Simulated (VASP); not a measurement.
Set up this calculation in VASP 6.6.1, as the native input.

```
Task                   : single point
Functional             : PBE
Potentials or basis    : VASP PAW PBE potentials, release 64 (Tl_d, As)
Cutoff                 : 520 eV
k mesh                 : 12 × 12 × 12
Occupations            : gaussian, width 0.1 eV
Spin                   : no spin polarisation
Dipole correction      : no
Further INCAR settings : ALGO = Normal; EDIFF = 1e-06; NBANDS = 28
```

The structure of Tl2As3 lies in POSCAR:

```
Tl2As3
1.0
    2.0251223957      1.1692049603      9.3862850354
   -2.0251223957      1.1692049603      9.3862850354
    0.0000000000     -2.3384099206      9.3862850354
Tl As
2 3
Direct
    0.3946350224      0.3946350224      0.3946350224
    0.6053649776      0.6053649776      0.6053649776
    0.0000000000      0.0000000000      0.0000000000
    0.1879277515      0.1879277515      0.1879277515
    0.8120722485      0.8120722485      0.8120722485
```

One way to write it, as run:

INCAR

```
SYSTEM = Tl2As3
PREC     = Accurate       ! precision mode
ENCUT    = 520            ! plane-wave cutoff, eV
EDIFF    = 1E-6           ! SCF threshold, eV
ISMEAR   = 0              ! smearing method
SIGMA    = 0.1            ! smearing width, eV
LREAL    = .FALSE.        ! projectors in reciprocal space
LASPH    = .TRUE.         ! aspherical terms in the spheres
NELM     = 100            ! most SCF steps
ALGO     = Normal         ! electronic algorithm
ISIF     = 2              ! what is computed and relaxed
LWAVE    = .FALSE.        ! write WAVECAR
LCHARG   = .FALSE.        ! write CHGCAR
GGA      = PE             ! functional
NBANDS   = 28             ! bands
```

KPOINTS

```
regular mesh
0
G
  12 12 12
  0 0 0
```

Potentials or basis: VASP PAW PBE potentials, release 64 (Tl_d, As).

Command:

```sh
$ cat potpaw_PBE.64/Tl_d/POTCAR potpaw_PBE.64/As/POTCAR > POTCAR
$ mpirun -np 1 vasp_std > vasp.out
```

Results of the run:

The pressure is 0.0 GPa. The largest force is 0.019 eV/Å and the band gap on the k mesh is zero (an odd number of electrons rules out a gap without spin polarisation).

Caveat: spin-orbit coupling is left out, which moves the levels of the heavy elements; an odd number of electrons without spin polarisation forces a metal; a magnetic or distorted state may lie lower.

Run time: 29 min on 1 thread of Intel(R) Xeon(R) 6975P-C (Granite Rapids) (shared host), peak memory 1.1 GiB.
